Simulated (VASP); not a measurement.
Runs of VASP 6.6.1 on WS2. The structure is that of space group R3m (No. 160), or close to it. The cells are those of the table. 

```csv
cell,gap on the mesh (eV),pressure (GPa),largest force (eV/Å)
"a = 6.909 Å, angles 25.3°, 3 atoms",0.78,(c),2.94
"a = 6.923 Å, angles 26.1°, 3 atoms",0.84,-19.6,3.29
"a = 6.916 Å, angles 25.7°, 3 atoms",(b),-16.4,3.13
"a = 6.525 Å, angles 28.1°, 3 atoms",0.95,-15.6,2.11
"a = 6.937 Å, angles 26.8°, 3 atoms",0.90,-24.4,3.55
"a = 6.130 Å, angles 30.4°, 3 atoms",0.76,-9.4,0.62
"a = 6.532 Å, angles 28.5°, 3 atoms",(a),-18.7,2.31
"a = 6.517 Å, angles 27.7°, 3 atoms",0.98,-11.9,1.89
"a = 6.930 Å, angles 26.4°, 3 atoms",0.87,-22.2,3.43
```

Alike in all rows: task single point; level PBEsol+D3(BJ); potentials or basis VASP PAW PBE potentials, release 64 (W_sv, S); no spin polarisation; k mesh 12 × 12 × 12; cutoff (eV) 520; smearing gaussian 0.05 eV.

Estimate the missing entries.

(a) 0.94; (b) 0.81; (c) -12.6.

Caveats: the PAW data sets were made with another functional, which shifts forces and pressure a little; spin-orbit coupling is left out, which moves the levels of the heavy elements; the stress differs along the axes, from -36 to -1 GPa (at least some runs); the stress differs along the axes, from -37 to -11 GPa (at least some runs); the stress differs along the axes, from -36 to -6 GPa (at least some runs); the stress differs along the axes, from -23 to -12 GPa (at least some runs); the stress differs along the axes, from -38 to -18 GPa (at least some runs).

A k mesh can miss the band edges, and the runs leave out spin-orbit coupling on W.

Timing: 9 timed runs behind this (PBEsol+D3(BJ) single point; inputs of 3 atoms) took 14 to 28 min of wall time each (median 18 min), on one MPI rank of Intel Xeon Platinum 8259CL (Skylake/Cascade Lake) or virtual AMD Turin. Launch command: `mpirun -np 1 vasp_std > vasp.out`. The hosts were shared, so the times are rough.
